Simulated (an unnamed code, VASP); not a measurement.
Two plane-wave programs on WAu

```
W Au
1.0
     0.00000    2.90921    2.90921
     2.90921    0.00000    2.90921
     2.90921    2.90921    0.00000
W Au
1 1
Cartesian
  0.0000 0.0000 0.0000
  4.3638 4.3638 4.3638
```

Alike in both runs: task relaxation of cell and atoms; functional HSE06; k mesh 4 × 4 × 4; occupations fermi-dirac, width 0.05 eV; no spin polarisation.

|  | VASP | unnamed code |
| --- | --- | --- |
| version | VASP 6.6.1 | unnamed code |
| potentials or method | VASP PAW PBE potentials, release 64 (W_sv, Au) | unnamed-code PAW |
| plane-wave cutoff (eV) | 600 | 420 |
| valence electrons in the cell | 25 | 33 |

The unnamed code gave:

* gap on the k mesh at the Fermi level, each at its own relaxed structure (eV): none
* relaxed volume (Å³/atom): 23.91
* relaxed length of the cell vector where the two differ most in proportion (Å): 4.074

Which values does VASP return?

gap on the k mesh at the Fermi level, each at its own relaxed structure (eV): none; relaxed volume (Å³/atom): 23.94; relaxed length of the cell vector where the two differ most in proportion (Å): 4.076.

A gap of «none» marks a metal or a gap that the smearing closes. VASP's potentials hold 25 valence electrons a cell and the unnamed code's 33, so a difference there can come from the potentials and not from the codes.

The k mesh is coarse, so the values compare programs but aren't converged. Spin-orbit coupling is off throughout. Noted on the unnamed code's run: the plane-wave basis is chosen anew once the cell has moved, so the energies of steps on either side of that aren't comparable.

Time and hardware:

|  | VASP | unnamed code |
| --- | --- | --- |
| wall time | not given | 84 s |
| run on | 1 core | 2 threads |
| processor | AMD EPYC 9R45 (Zen 5) | AMD EPYC 7R13 (Zen 3) |
| GPUs | none | 1 NVIDIA H100 GPU |
| launch command | `mpirun -np 1 vasp_std > vasp.out` | not recorded |

Each run was timed once on a shared host, so it is rough. The unnamed code's time covers its whole relaxation, of 5 steps. The unnamed code was a development build.
